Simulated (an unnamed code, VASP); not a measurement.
## Au in VASP and in the unnamed code

File INCAR:

```
SYSTEM = Au
PREC = Accurate ; ENCUT = 600
EDIFF = 1E-7 ; ISMEAR = -1
SIGMA = 0.05 ; LREAL = .False.
LASPH = .True. ; NELM = 150
ALGO = Normal ; ISIF = 3
LWAVE = .False. ; LCHARG = .False.
MAGMOM = 0 0 0 ; LORBIT = 11
LSORBIT = .True. ; GGA_COMPAT = .False.
LORBMOM = .True. ; LMAXMIX = 4
IBRION = 2 ; NSW = 45
EDIFFG = -0.005
```

Contents of KPOINTS:

```
regular mesh
0
Gamma
  18 18 18
  0 0 0
```

POSCAR

```
Au
1.0
   -1.6034351987      1.6034351987      1.6034351987
    1.6034351987     -1.6034351987      1.6034351987
    1.6034351987      1.6034351987     -1.6034351987
Au
1
Direct
    0.0000000000      0.0000000000      0.0000000000
```

Input for the unnamed code:

```yaml
crystal:
  lattice:
    - [-1.6034351987, 1.6034351987, 1.6034351987]
    - [1.6034351987, -1.6034351987, 1.6034351987]
    - [1.6034351987, 1.6034351987, -1.6034351987]
  atoms:
    - { symbol: Au, position: [0.0, 0.0, 0.0] }
kpoints:
  mp_grid: { grid: [18, 18, 18] }
scf:
  occupations: { method: fermi_dirac, width: 0.05 }
hamiltonian:
  xc: lda
  pseudopotentials: { kind: all_electron, lapw: { basis_error: 0.0005 } }
output:
  forces: true
  stress: true
  eigenvalues: true
  populations: true
relax:
  f_tol: 0.005
  max_steps: 25
  cell: {}
magnetization:
  noncollinear: true
  spin_orbit: true
```

Alike in both runs: task relaxation of cell and atoms; functional LDA; k mesh 18 × 18 × 18; occupations fermi-dirac, width 0.05 eV; non-collinear spin, spin-orbit coupling.

|  | VASP | unnamed code |
| --- | --- | --- |
| version | VASP 6.6.1 | unnamed code |
| potentials or method | VASP PAW LDA potentials, release 64 (Au), cutoff 600 eV | all-electron LAPW |

VASP gave:

```
relaxed volume (Å³/atom)                                                      : 16.56
relaxed length of the cell vector where the two differ most in proportion (Å) : 2.781
```

Task: Which values does the unnamed code return?

Result: Relaxed volume (Å³/atom): 16.49; relaxed length of the cell vector where the two differ most in proportion (Å): 2.777.

LDA's correlation is that of Perdew and Zunger in VASP and of Perdew and Wang (1992) in the unnamed code. The unnamed code ran all-electron here, and VASP with PAW potentials.

Time and hardware:

- unnamed code: 212 s of wall time on 2 threads of an Arm Neoverse V1, started by `dft run input.yaml --threads 2 --pin off --max-ram 5120MiB --backend cpu --events-out ev --progress --plain --runs-dir out`.

Each run was timed once on a shared host, so it is rough. The unnamed code's time covers its whole relaxation, of 2 steps. The unnamed code was a development build. These times show the scale of the cost.
